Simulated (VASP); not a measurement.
# AlCu3 (Pmmn) in VASP: a series of runs

The runs below take AlCu3 through relaxation of cell and atoms, with PBEsol.

All numbers are computed with VASP 6.6.1; they aren't measurements. Logs are shortened: lines on timing, memory, paths and dates and some standing lists are left out, and cuts for length are marked.

### 1 The cell of the first run

The structure is orthorhombic, space group Pmmn (No. 59). The conventional cell has a = 4.137 Å, b = 5.070 Å, c = 4.431 Å, α = 90.00°, β = 90.00°, γ = 90.00°. Within 3.3 Å of Al (site symmetry mm2) lie 12 Cu at 2.54 to 2.56 Å. Within 3.3 Å of Cu (site symmetry mm2) lie 8 Cu at 2.53 to 2.57 Å and 4 Al at 2.54 Å. Within 3.3 Å of Cu (site symmetry m) lie 8 Cu at 2.52 to 2.57 Å and 4 Al at 2.54 to 2.56 Å.

### 2 Relaxation of cell and atoms, PBEsol, target pressure 3 GPa, at which the enthalpy is minimised

Input file INCAR:

```
ALGO     = Fast           # electronic algorithm
EDIFF    = 1E-7           # SCF threshold, eV
EDIFFG   = -0.008         # ionic threshold
ENCUT    = 600            # plane-wave cutoff, eV
GGA      = PS             # functional
IBRION   = 2              # ionic algorithm
ISIF     = 3              # what is computed and relaxed
ISMEAR   = 0              # smearing method
LASPH    = True           # aspherical terms in the spheres
LCHARG   = False          # write CHGCAR
LREAL    = False          # projectors in reciprocal space
LWAVE    = False          # write WAVECAR
NELM     = 100            # most SCF steps
NSW      = 70             # ionic steps
PREC     = Accurate       # precision mode
PSTRESS  = 30.0         
SIGMA    = 0.1            # smearing width, eV
```

Input file KPOINTS:

```
k-points
0
Gamma
  8 8 8
```

Input file POSCAR:

```
AlCu3
1.0
    4.1365162528      0.0000000000      0.0000000000
    0.0000000000      5.0703639085      0.0000000000
    0.0000000000      0.0000000000      4.4308120418
Al Cu
2 6
Direct
    0.0000000000      0.0000000000      0.6642284183
    0.5000000000      0.5000000000      0.3357715817
    0.0000000000      0.5000000000      0.6680840798
    0.5000000000      0.0000000000      0.3319159202
    0.0000000000      0.2510188889      0.1639074258
    0.0000000000      0.7489811111      0.1639074258
    0.5000000000      0.2489811111      0.8360925742
    0.5000000000      0.7510188889      0.8360925742
```

Potentials or basis: VASP PAW PBE potentials, release 64 (Al, Cu).

Started as:

```sh
$ cat potpaw_PBE.64/Al/POTCAR potpaw_PBE.64/Cu/POTCAR > POTCAR
$ mpirun -np 1 vasp_std > vasp.out
```

OUTCAR:

```text
EDIFF = 1E-7
   EDIFFG = -0.008
   ENCUT = 600
   GGA = PS
   IBRION = 2
   ISIF = 3
   ISMEAR = 0
   LASPH = True
   LREAL = False
   NELM = 100
   NSW = 70
   PREC = Accurate
   PSTRESS = 30.0

 ion  position               nearest neighbor table
   1  0.000  0.000  0.664-   3 2.54   3 2.54   4 2.54   4 2.54   7 2.54   8 2.54   7 2.54   8 2.54
                             5 2.55   6 2.55   5 2.56   6 2.56
   2  0.500  0.500  0.336-   4 2.54   4 2.54   3 2.54   3 2.54   5 2.54   6 2.54   5 2.54   6 2.54
                             7 2.55   8 2.55   7 2.56   8 2.56
   3  0.000  0.500  0.668-   5 2.53   6 2.53   1 2.54   1 2.54   2 2.54   2 2.54   7 2.54   8 2.54
                             7 2.54   8 2.54   5 2.57   6 2.57
   4  0.500  0.000  0.332-   7 2.53   8 2.53   2 2.54   2 2.54   1 2.54   1 2.54   5 2.54   6 2.54
                             5 2.54   6 2.54   7 2.57   8 2.57
   5  0.000  0.251  0.164-   6 2.52   7 2.53   7 2.53   3 2.53   2 2.54   2 2.54   4 2.54   4 2.54
                             6 2.55   1 2.55   1 2.56   3 2.57
   6  0.000  0.749  0.164-   5 2.52   8 2.53   8 2.53   3 2.53   2 2.54   2 2.54   4 2.54   4 2.54
                             5 2.55   1 2.55   1 2.56   3 2.57
   7  0.500  0.249  0.836-   8 2.52   5 2.53   5 2.53   4 2.53   1 2.54   1 2.54   3 2.54   3 2.54
                             8 2.55   2 2.55   2 2.56   4 2.57
   8  0.500  0.751  0.836-   7 2.52   6 2.53   6 2.53   4 2.53   1 2.54   1 2.54   3 2.54   3 2.54
                             7 2.55   2 2.55   2 2.56   4 2.57

  LATTYP: Found a simple orthorhombic cell.
 ALAT       =     4.1365162528
 B/A-ratio  =     1.0711458075
 C/A-ratio  =     1.2257570377

  Lattice vectors:

 A1 = (  -4.1365162528,   0.0000000000,   0.0000000000)
 A2 = (   0.0000000000,   0.0000000000,   4.4308120418)
 A3 = (   0.0000000000,   5.0703639085,   0.0000000000)

Analysis of symmetry for initial positions (statically):
=====================================================================
 Subroutine PRICEL returns:
 Original cell was already a primitive cell.

 Routine SETGRP: Setting up the symmetry group for a
 simple orthorhombic supercell.

 Subroutine GETGRP returns: Found  8 space group operations
 (whereof  4 operations were pure point group operations)
 out of a pool of  8 trial point group operations.

The static configuration has the point symmetry C_2v.
 The point group associated with its full space group is D_2h.

Analysis of symmetry for dynamics (positions and initial velocities):
=====================================================================
 Subroutine PRICEL returns:
 Original cell was already a primitive cell.

 Routine SETGRP: Setting up the symmetry group for a
 simple orthorhombic supercell.

 Subroutine GETGRP returns: Found  8 space group operations
[... 128 lines left out ...]
   NUPDOWN=      -1.0000    fix difference up-down
   EMIN   =  10.00;   EMAX   =-10.00  energy-range for DOS
   EFERMI =   0.00;   METHOD = LEGACY
   ISMEAR =     0;   SIGMA  =   0.10  broadening in eV -4-tet -1-fermi 0-gaus
   EFERMI_NEDOS =   21; number of points for ismear=-14 and -15
   IALGO  =     68    algorithm
   IMIX   =      4    mixing-type and parameters
     AMIX     =   0.40;   BMIX     =  1.00
     AMIX_MAG =   1.60;   BMIX_MAG =  1.00
  volume/ion in A,a.u.               =      11.62        78.39
  Fermi-wavevector in a.u.,A,eV,Ry     =   1.503603  2.841398 30.760362  2.260823
  Thomas-Fermi vector in A             =   2.614692
   LORBIT       =      0    0 simple, 1 ext, 2 COOP (PROOUT), +10 PAW based schemes
   GGA     = PS    functional components
   LHFCALC =     F    Hartree Fock is set to
   AEXX    =    0.0000 exact exchange contribution
   IVDW    =     0    specifies the selected vdW correction
   LEPSILON=     F    determine dielectric tensor
   LRPA    =     F    only Hartree local field effects (RPA)
 conjugate gradient relaxation of ions
 non-spin polarized calculation
 RMM-DIIS sequential band-by-band and
 Gauss-broadening in eV      SIGMA  =   0.10
  energy-cutoff  :      600.00
  volume of cell :       92.93
 maximum number of plane-waves:      3132
 NGX is ok and might be reduce to    36

--------------------------------------- Ionic step        1  -------------------------------------------

 number of electron      72.0000005 magnetization

 Free energy of the ion-electron system (eV)
  ---------------------------------------------------
  ext. energy  EPLUGINS =         0.00000000
  ---------------------------------------------------
  free energy    TOTEN  =       -35.60702298 eV

  energy without entropy =      -35.59512335  energy(sigma->0) =      -35.60107317

------------------------ aborting loop because EDIFF is reached ----------------------------------------

  FORCE on cell =-STRESS in cart. coord.  units (eV):
  Direction    XX          YY          ZZ          XY          YZ          ZX
  --------------------------------------------------------------------------------------
  -------------------------------------------------------------------------------------
  Total        3.0730215      3.0302293      3.0153670      0.0000000      0.0000000      0.0000000
  in kB       52.9808580     52.2430935     51.9868577      0.0000000      0.0000000      0.0000000
  external PRESSURE =      22.4036031 kB  Pullay stress =      30.0000000 kB
[... 75 lines left out ...]
--------------------------------------- Ionic step        3  -------------------------------------------

 number of electron      72.0000036 magnetization

 Free energy of the ion-electron system (eV)
  ---------------------------------------------------
  ext. energy  EPLUGINS =         0.00000000
  ---------------------------------------------------
  free energy    TOTEN  =       -35.63874041 eV

  energy without entropy =      -35.62682649  energy(sigma->0) =      -35.63278345

 E-fermi :   8.8338     XC(G=0): -12.5947

 val. band max:        8.8323598269   @ k =   0.0000   0.3750   0.0000
 cond. band min:       8.8384868195   @ k =   0.2500   0.0000   0.3750
 fundamental gap:      0.0061269926
 Fermi energy:         8.8338012382

 k-point     1 :       0.0000    0.0000    0.0000
  band No.  band energies     occupation
      1      -1.9892      2.00000
      2       2.3829      2.00000
      3       2.8441      2.00000
      4       3.5348      2.00000
      5       3.8015      2.00000
      6       3.9326      2.00000
[... 1093 lines left out ...]
     42      12.6107      0.00000
     43      14.1205      0.00000

 [... further k-points ...]

------------------------ aborting loop because EDIFF is reached ----------------------------------------

  FORCE on cell =-STRESS in cart. coord.  units (eV):
  Direction    XX          YY          ZZ          XY          YZ          ZX
  --------------------------------------------------------------------------------------
  -------------------------------------------------------------------------------------
  Total        1.7966473      1.8040190      1.7900589      0.0000000      0.0000000      0.0000000
  in kB       30.5678686     30.6932894     30.4557737      0.0000000      0.0000000      0.0000000
  external PRESSURE =       0.5723106 kB  Pullay stress =      30.0000000 kB
[... 27 lines left out ...]
  energy  without entropy=      -35.6268264921  energy(sigma->0) =      -35.63278345

  enthalpy is  TOTEN    =       -33.8754699364 eV   P V=        1.7632704728

 reached required accuracy - stopping structural energy minimisation
```

CONTCAR:

```text
AlCu3
   1.00000000000000
     4.1552871650931946    0.0000000000000000    0.0000000000000000
     0.0000000000000000    5.0926338318882474    0.0000000000000000
     0.0000000000000000    0.0000000000000000    4.4500487562274769
  Al              Cu
     2     6
Direct
     0.0000000000000000    0.0000000000000000    0.6642262263211369
     0.5000000000000000    0.5000000000000000    0.3357737736788630
     0.0000000000000000    0.5000000000000000    0.6680343932926022
     0.5000000000000000    0.0000000000000000    0.3319656067073979
     0.0000000000000000    0.2509932905831152    0.1639206370371682
     0.0000000000000000    0.7490067094168849    0.1639206370371682
     0.5000000000000000    0.2490067094168848    0.8360793629628319
     0.5000000000000000    0.7509932905831151    0.8360793629628319

  0.00000000E+00  0.00000000E+00  0.00000000E+00
  0.00000000E+00  0.00000000E+00  0.00000000E+00
  0.00000000E+00  0.00000000E+00  0.00000000E+00
  0.00000000E+00  0.00000000E+00  0.00000000E+00
  0.00000000E+00  0.00000000E+00  0.00000000E+00
  0.00000000E+00  0.00000000E+00  0.00000000E+00
  0.00000000E+00  0.00000000E+00  0.00000000E+00
  0.00000000E+00  0.00000000E+00  0.00000000E+00
```

Wall time 30 min (1 thread of Oxide Virtual Turin-like, shared host); peak memory 0.52 GiB.

Results:

```
Free energy                                                : -35.6387 eV
Relaxed volume                                             : 11.77 Å³/atom
Relaxed cell                                               : a = 4.155 Å, b = 5.093 Å, c = 4.450 Å, α = 90.00°, β = 90.00°, γ = 90.00°
Space group after relaxing (to 0.1 Å)                      : Pmmn (No. 59)
Energy change on relaxing (the run minimises the enthalpy) : -4.0 meV/atom
Ionic steps                                                : 3
Pressure after relaxing                                    : 3.1 GPa
Largest force after relaxing                               : 0.003 eV/Å
Band gap on the k mesh                                     : zero (bands 36 and 37 overlap by 4.14 eV)
```

Forces on the atoms (eV/Å):
```
Al   0.000  0.000  0.003
Al   0.000  0.000 -0.003
Cu   0.000  0.000 -0.003
Cu   0.000  0.000  0.003
Cu   0.000 -0.002  0.000
Cu   0.000  0.002  0.000
Cu   0.000  0.002  0.000
Cu   0.000 -0.002  0.000
```

Step by step:
```
step  energy change (eV)  largest force (eV/Å)  pressure (GPa)  volume (Å³)
   1              0.0000                0.0080            5.24        92.93
   2             -0.0448                0.0059            1.37        95.13
   3             -0.0317                0.0031            3.06        94.17
```

Final structure:
```
CELL_PARAMETERS angstrom
4.15529 0.00000 0.00000
0.00000 5.09263 0.00000
0.00000 0.00000 4.45005
ATOMIC_POSITIONS crystal
Al 0.00000 0.00000 0.66423
Al 0.50000 0.50000 0.33577
Cu 0.00000 0.50000 0.66803
Cu 0.50000 0.00000 0.33197
Cu 0.00000 0.25099 0.16392
Cu 0.00000 0.74901 0.16392
Cu 0.50000 0.24901 0.83608
Cu 0.50000 0.75099 0.83608
```

Caveat: the cell is relaxed towards a set pressure, so the run minimises the enthalpy, not the energy; the PAW data sets were made with another functional, which shifts forces and pressure a little.

### 3 Relaxation of cell and atoms, PBEsol, target pressure 15 GPa, at which the enthalpy is minimised

This run uses another cell than the first one, of 10.99 Å³/atom.

Input file INCAR:

```
SYSTEM = AlCu3
  PREC = Accurate
  ENCUT = 600
  EDIFF = 1E-7
  ISMEAR = 0
  SIGMA = 0.1
  LREAL = .False.
  LASPH = .True.
  NELM = 80
  ALGO = Fast
  ISIF = 3
  LWAVE = .False.
  LCHARG = .False.
  GGA = PS
  IBRION = 2
  NSW = 70
  EDIFFG = -0.008
  PSTRESS = 150.0
```

Input file KPOINTS:

```
Automatic mesh
0
Gamma
  8 8 8
  0 0 0
```

Input file POSCAR:

```
AlCu3
1.0
    4.0628191545      0.0000000000      0.0000000000
    0.0000000000      4.9758048111      0.0000000000
    0.0000000000      0.0000000000      4.3501062020
Al Cu
2 6
Direct
    0.0000000000      0.0000000000      0.6640232940
    0.5000000000      0.5000000000      0.3359767060
    0.0000000000      0.5000000000      0.6676438272
    0.5000000000      0.0000000000      0.3323561728
    0.0000000000      0.2509531574      0.1637892541
    0.0000000000      0.7490468426      0.1637892541
    0.5000000000      0.2490468426      0.8362107459
    0.5000000000      0.7509531574      0.8362107459
```

Potentials or basis: VASP PAW PBE potentials, release 64 (Al, Cu).

Started as:

```sh
$ cat potpaw_PBE.64/Al/POTCAR potpaw_PBE.64/Cu/POTCAR > POTCAR
$ mpirun -np 1 vasp_std > vasp.out
```

Wall time 35 min (1 thread of Oxide Virtual Turin-like, shared host); peak memory 0.49 GiB.

The run converged. Its results:

| Quantity | Value |
| --- | --- |
| Free energy | -35.3250 eV |
| Relaxed volume | 11.05 Å³/atom |
| Relaxed cell | a = 4.071 Å, b = 4.983 Å, c = 4.357 Å, α = 90.00°, β = 90.00°, γ = 90.00° |
| Space group after relaxing (to 0.1 Å) | Pmmn (No. 59) |
| Energy change on relaxing (the run minimises the enthalpy) | -5.3 meV/atom |
| Ionic steps | 5 |
| Pressure after relaxing | 15.0 GPa |
| Largest force after relaxing | 0.005 eV/Å |
| Band gap on the k mesh | zero (bands 36 and 37 overlap by 4.25 eV) |

Forces on the atoms (eV/Å):
```
Al   0.000  0.000 -0.002
Al   0.000  0.000  0.002
Cu   0.000  0.000 -0.005
Cu   0.000  0.000  0.005
Cu   0.000 -0.001 -0.002
Cu   0.000  0.001 -0.002
Cu   0.000  0.001  0.002
Cu   0.000 -0.001  0.002
```

The path:
| step | energy change (eV) | largest force (eV/Å) | pressure (GPa) | volume (Å³) |
| --- | --- | --- | --- | --- |
| 1 | 0.0000 | 0.0153 | 16.21 | 87.94 |
| 2 | -0.0982 | 0.0040 | 13.47 | 89.00 |
| 3 | -0.0434 | 0.0103 | 14.99 | 88.39 |
| 4 | -0.0426 | 0.0107 | 15.06 | 88.38 |
| 5 | -0.0427 | 0.0051 | 15.02 | 88.38 |

Final structure:
```
CELL_PARAMETERS angstrom
4.07072 0.00000 0.00000
0.00000 4.98299 0.00000
0.00000 0.00000 4.35705
ATOMIC_POSITIONS crystal
Al 0.00000 0.00000 0.66396
Al 0.50000 0.50000 0.33604
Cu 0.00000 0.50000 0.66748
Cu 0.50000 0.00000 0.33252
Cu 0.00000 0.25089 0.16380
Cu 0.00000 0.74911 0.16380
Cu 0.50000 0.24911 0.83620
Cu 0.50000 0.75089 0.83620
```

Levels at points of the mesh, in eV from the Fermi level:
```
           k point  band 32  band 33  band 34  band 35  band 36  band 37  band 38  band 39  band 40  band 41
(0.00, 0.00, 0.00)    -2.47    -2.35    -1.78    -1.28    -0.31     1.94     3.49     3.81     4.17     4.42
(0.50, 0.00, 0.00)    -2.45    -1.42    -1.42    -0.87    -0.87    -0.60    -0.60     2.86     2.86     5.53
(0.00, 0.50, 0.00)    -2.63    -0.30    -0.30     0.27     0.27     0.88     0.88     2.45     2.45     3.86
(0.50, 0.50, 0.00)    -2.50    -2.48    -2.48     0.90     0.90     1.15     1.15     3.36     3.36     3.47
(0.00, 0.00, 0.50)    -2.35    -1.73    -1.40    -0.49     0.08     0.56     1.09     2.08     3.17     5.40
(0.50, 0.00, 0.50)    -2.44    -2.41    -2.41    -1.40    -1.40    -1.07    -1.07     2.89     2.89     3.00
(0.00, 0.50, 0.50)    -2.69    -2.42    -2.42     2.21     2.21     2.65     2.65     2.74     2.74     3.78
(0.50, 0.50, 0.50)    -2.53    -2.44    -2.44    -2.12    -2.12    -2.02    -2.02     7.11     7.11     7.72
```

Caveat: the cell is relaxed towards a set pressure, so the run minimises the enthalpy, not the energy; the PAW data sets were made with another functional, which shifts forces and pressure a little.
